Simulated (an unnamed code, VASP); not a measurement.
# C: VASP beside the unnamed code

INCAR

```
PREC = Accurate
ENCUT = 520
EDIFF = 1E-6
ISMEAR = 0
SIGMA = 0.15
LREAL = F
LASPH = T
NELM = 80
ALGO = Normal
ISIF = 2
LWAVE = F
LCHARG = F
GGA = PE
NBANDS = 16
```

Contents of KPOINTS:

```
regular mesh
0
Gamma
  21 21 6
```

File POSCAR:

```
C
1.0
    1.2548773910     -2.0603434583      0.0000000000
    1.2548773910      2.0603434583      0.0000000000
    0.0000000000      0.0000000000      8.3984456428
C
4
Direct
    0.0833329406      0.9166670594      0.7503043452
    0.5833329406      0.4166670594      0.2496956548
    0.9166670594      0.0833329406      0.2496956548
    0.4166670594      0.5833329406      0.7503043452
```

Input for the unnamed code:

```yaml
crystal:
  lattice:
    - [1.254877391, -2.0603434583, 0.0]
    - [1.254877391, 2.0603434583, 0.0]
    - [0.0, 0.0, 8.3984456428]
  atoms:
    - { symbol: C, position: [0.0833329406, 0.9166670594, 0.7503043452] }
    - { symbol: C, position: [0.5833329406, 0.4166670594, 0.2496956548] }
    - { symbol: C, position: [0.9166670594, 0.0833329406, 0.2496956548] }
    - { symbol: C, position: [0.4166670594, 0.5833329406, 0.7503043452] }
basis:
  ecutwfc: 520.0
kpoints:
  mp_grid: { grid: [21, 21, 6] }
hamiltonian:
  xc: pbe
  pseudopotentials: { kind: paw, paw: { folder: soft_1 } }
scf:
  occupations: { method: gaussian, width: 0.15 }
output:
  forces: true
  stress: true
  eigenvalues: true
```

Change from the starting cell: volume 10.857 Å^3 an atom, stretch along a over the lengths across it, relative to the relaxed cell 1.0549.

Alike in both runs: task single point; functional PBE; k mesh 21 × 21 × 6; occupations gaussian, width 0.15 eV; no spin polarisation.

|  | VASP | unnamed code |
| --- | --- | --- |
| version | VASP 6.6.1 | unnamed code |
| potentials or method | VASP PAW PBE potentials, release 64 (C) | scalar-relativistic, plane waves, PAW |
| plane-wave cutoff (eV) | 520 | 520 |
| valence electrons in the cell | 16 | 16 |

|  | VASP | unnamed code | unnamed code less VASP |
| --- | --- | --- | --- |
| gap on the k mesh at the Fermi level (eV) | 0.52 | 0.52 | -0.002 |
| least direct gap on the mesh (eV) | 0.52 | 0.52 | -0.002 |
| pressure (GPa) | 7.4 | 7.0 | -0.36 |
| traceless stress, the component that is largest in VASP (GPa) | 24.02 | 23.75 | -0.265 |
| rms of the force components (eV/Å) | 0.478 | 0.473 | -0.0046 |

Atom by atom the forces differ by 0.005 eV/Å (rms over components). With one functional, cell and mesh, what is left measures potentials, basis and numerics.

Run times:

- unnamed code: 11 s of wall time on 2 threads of an Arm Neoverse V1, started by `dft run input.yaml --threads 2 --pin off --max-ram 4096MiB --backend cpu --events-out ev --progress --plain --runs-dir out`.

Each time is that of a single run on a host shared with other jobs, which can slow it. A run may also have computed things that aren't shown. The unnamed code was a development build. These times show the scale of the cost.
